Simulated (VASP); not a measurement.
# Be3NiS4 in VASP: notebook, part 2 of 2

VASP 6.6.1. The steps go on from the part before.

## (4) Single point, PBE

This run uses another cell than the first one, of 15.02 Å³/atom, 0.986 times its volume.

File INCAR:

```
SYSTEM = Be3NiS4
PREC     = Accurate       ! precision mode
ENCUT    = 520            ! plane-wave cutoff, eV
EDIFF    = 1E-7           ! SCF threshold, eV
ISMEAR   = 0              ! smearing method
SIGMA    = 0.1            ! smearing width, eV
LREAL    = .False.        ! projectors in reciprocal space
LASPH    = .True.         ! aspherical terms in the spheres
NELM     = 80             ! most SCF steps
ALGO     = Normal         ! electronic algorithm
ISIF     = 2              ! what is computed and relaxed
LWAVE    = .False.        ! write WAVECAR
LCHARG   = .True.         ! write CHGCAR
GGA      = PE             ! functional
LELF     = .True.         ! ELF
LVHAR    = .True.       
NBANDS   = 30             ! bands
```

File KPOINTS:

```
regular mesh
0
Gamma
  6 6 6
  0 0 0
```

File POSCAR:

```
Be3NiS4
1.0
    4.9350787727      0.0000000000      0.0000000000
    0.0000000000      4.9350787727      0.0000000000
    0.0000000000      0.0000000000      4.9350787727
Be Ni S
3 1 4
Direct
    0.5000000000      0.5000000000      0.0000000000
    0.5000000000      0.0000000000      0.5000000000
    0.0000000000      0.5000000000      0.5000000000
    0.0000000000      0.0000000000      0.0000000000
    0.2581091834      0.2581091834      0.2581091834
    0.2581091834      0.7418908166      0.7418908166
    0.7418908166      0.2581091834      0.7418908166
    0.7418908166      0.7418908166      0.2581091834
```

Launch:

```
> cat potpaw_PBE.64/Be/POTCAR potpaw_PBE.64/Ni/POTCAR potpaw_PBE.64/S/POTCAR > POTCAR
> mpirun -np 1 vasp_std > vasp.out
```

Wall time 58 s (1 thread of AMD EPYC 9R45 (Zen 5), shared host); peak memory 0.23 GiB.

The run converged. Its results:

| Item | Value |
| --- | --- |
| Free energy | -39.2749 eV |
| Pressure | 0.1 GPa |
| Largest force | 0.013 eV/Å |
| Band gap on the k mesh | zero (band 20 reaches 5.44 eV, above the bottom of band 21 at 4.76 eV) |

Forces in eV/Å, atoms in the order of the input:
```
Be   0.000  0.000  0.000
Be   0.000  0.000  0.000
Be   0.000  0.000  0.000
Ni   0.000  0.000  0.000
S    0.007  0.007  0.007
S    0.007 -0.007 -0.007
S   -0.007  0.007 -0.007
S   -0.007 -0.007  0.007
```

Levels at points of the mesh, in eV from the Fermi level:
```csv
k point,band 16,band 17,band 18,band 19,band 20,band 21,band 22,band 23,band 24,band 25
"(0.00, 0.00, 0.00)",-2.42,-1.36,-1.36,0.31,0.31,0.31,2.88,2.88,2.88,4.12
"(0.50, 0.00, 0.00)",-2.36,-1.28,-1.06,-0.53,-0.36,-0.36,3.44,4.33,5.53,5.68
"(0.50, 0.50, 0.00)",-2.39,-1.18,-0.99,-0.70,-0.01,-0.01,4.78,4.78,5.59,5.85
"(0.50, 0.50, 0.50)",-2.10,-1.01,-1.01,0.28,0.28,0.28,4.38,4.38,4.38,5.06
```

Caveat: the run has no spin polarisation. With open d or f shells a metallic result of PBE can be an artefact of self-interaction; +U or a hybrid may open a gap.

## (5) Single point, PBE, collinear spin, ferromagnetic start

File INCAR:

```
PREC = Accurate ; ENCUT = 520
EDIFF = 1E-7 ; ISMEAR = 0
SIGMA = 0.2 ; LREAL = False
LASPH = True ; NELM = 150
ALGO = Normal ; ISIF = 2
LWAVE = False ; LCHARG = True
ISPIN = 2 ; MAGMOM = 0 0 0 1.28 0 0 0 0
LORBIT = 11 ; LMAXMIX = 4
GGA = PE ; LELF = True
LVHAR = True ; NBANDS = 34
```

File KPOINTS:

```
regular mesh
0
Gamma
  4 4 4
```

File POSCAR:

```
Be3NiS4
1.0
    4.9587019107      0.0000000000      0.0000000000
    0.0000000000      4.9587019107      0.0000000000
    0.0000000000      0.0000000000      4.9587019107
Be Ni S
3 1 4
Direct
    0.5000000000      0.5000000000      1.0000000000
    0.5000000000      0.0000000000      0.5000000000
    1.0000000000      0.5000000000      0.5000000000
    0.0000000000      0.0000000000      0.0000000000
    0.2594439924      0.2594439924      0.2594439924
    0.2594439924      0.7405560076      0.7405560076
    0.7405560076      0.2594439924      0.7405560076
    0.7405560076      0.7405560076      0.2594439924
```

Launch:

```
> cat potpaw_PBE.64/Be/POTCAR potpaw_PBE.64/Ni/POTCAR potpaw_PBE.64/S/POTCAR > POTCAR
> mpirun -np 1 vasp_std > vasp.out
```

Run time: 72 s. Hardware: 1 thread of AMD EPYC 9R45 (Zen 5), shared host; peak memory 0.28 GiB.

Results (log left out):

```yaml
Free_energy: -39.4649 eV
Pressure: 0.0 GPa
Net_moment: 1.93 μB per cell
Site_moments: Be +0.00; Ni +1.18; S +0.11 μB
Valence_electrons_inside_the_program's_atomic_spheres: Be 1.00; Ni 9.26; S 3.79
```

Levels at points of the mesh, in eV from the Fermi level:
Spin up:
```tsv
k point	band 17	band 18	band 19	band 20	band 21	band 22	band 23	band 24	band 25	band 26
(0.00, 0.00, 0.00)	-1.94	-1.94	-0.07	-0.07	-0.07	2.78	2.78	2.78	4.06	4.46
(0.50, 0.00, 0.00)	-1.84	-1.63	-1.32	-0.96	-0.96	3.48	4.29	5.47	5.62	5.62
(0.50, 0.50, 0.00)	-1.83	-1.73	-1.08	-0.59	-0.59	4.79	4.79	5.49	5.72	6.63
(0.50, 0.50, 0.50)	-1.41	-1.41	-0.27	-0.27	-0.27	4.34	4.34	4.34	4.84	5.47
```
Spin down:
```tsv
k point	band 17	band 18	band 19	band 20	band 21	band 22
(0.00, 0.00, 0.00)	-1.31	-1.31	0.57	0.57	0.57	3.02
(0.50, 0.00, 0.00)	-1.23	-1.01	-0.15	-0.01	-0.01	3.52
(0.50, 0.50, 0.00)	-1.13	-0.65	-0.57	0.32	0.32	4.85
(0.50, 0.50, 0.50)	-0.96	-0.96	0.61	0.61	0.61	4.44
```

Caveat: a cell with one magnetic atom can't hold antiferromagnetic order, which such compounds often take. With open d or f shells a metallic result of PBE can be an artefact of self-interaction; +U or a hybrid may open a gap.

## (6) Summary

| spin | cell | k mesh | smearing | gap on the mesh (eV) | pressure (GPa) | moment (μB) | largest force (eV/Å) |
| --- | --- | --- | --- | --- | --- | --- | --- |
| collinear, ferromagnetic start | a = 4.961, b = 4.961, c = 4.956 Å, 8 atoms | 4 × 4 × 4 | gaussian 0.2 eV | none | 0.0 | 1.93 | 0.01 |
| collinear, ferromagnetic start | a = 4.960 Å, 8 atoms | 2 × 2 × 2 | gaussian 0.15 eV | none | 0.0 | 1.77 | 0.01 |
| off | a = 4.935 Å, 8 atoms | 6 × 6 × 6 | gaussian 0.1 eV | none | 0.1 | - | 0.01 |
| collinear, ferromagnetic start | a = 4.959 Å, 8 atoms | 4 × 4 × 4 | gaussian 0.2 eV | none | 0.0 | 1.93 | - |

Alike in all rows: task single point; level PBE; potentials or basis VASP PAW PBE potentials, release 64 (Be, Ni, S); cutoff (eV) 520.

Caveats: some runs use coarse meshes; a cell with one magnetic atom can't hold antiferromagnetic order, which such compounds often take (some runs).

Absolute energies hang on the potentials; compare differences alone.
